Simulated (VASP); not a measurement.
Input of a VASP 6.6.1 run:

File INCAR:

```
SYSTEM = CdO2
PREC = Accurate
ENCUT = 600
EDIFF = 1E-7
ISMEAR = 0
SIGMA = 0.1
LREAL = .False.
LASPH = .True.
NELM = 100
ALGO = Normal
ISIF = 3
LWAVE = .False.
LCHARG = .False.
GGA = PE
IBRION = 2
NSW = 100
EDIFFG = -0.01
```

KPOINTS

```
Automatic mesh
0
Gamma
  14 14 14
  0 0 0
```

The input POSCAR:

```
CdO2
1.0
    0.0000000000      2.6936890540      2.6936890540
    2.6936890540      0.0000000000      2.6936890540
    2.6936890540      2.6936890540      0.0000000000
Cd O
1 2
Direct
    0.0000000000      0.0000000000      0.0000000000
    0.2500000000      0.2500000000      0.2500000000
    0.7500000000      0.7500000000      0.7500000000
```

Potentials or basis: VASP PAW PBE potentials, release 64 (Cd, O).

Launch:

```console
$ cat potpaw_PBE.64/Cd/POTCAR potpaw_PBE.64/O/POTCAR > POTCAR
$ mpirun -np 1 vasp_std > vasp.out
```

Task: Estimate the relaxed volume.

Result: 12.96 Å³/atom.

Task: Predict the relaxed cell.

Result: a = 3.802 Å, b = 3.802 Å, c = 3.802 Å, α = 60.00°, β = 60.00°, γ = 60.00°.

Task: Predict the space group after relaxing (to 0.1 Å).

Result: Fm-3m (No. 225).

Final structure:
```xyz
3
Lattice="0.0000 2.6886 2.6886 2.6886 0.0000 2.6886 2.6886 2.6886 0.0000" Properties=species:S:1:pos:R:3 pbc="T T T"
Cd    2.6886    5.3772    2.6886
O     1.3443    1.3443    1.3443
O     4.0329    4.0329    4.0329
```

The PBE cell relaxation behind this (3 atoms in its input) took 76 s of wall time on one MPI rank of AMD EPYC 9R45 (Zen 5). The host was shared, so the time is rough.
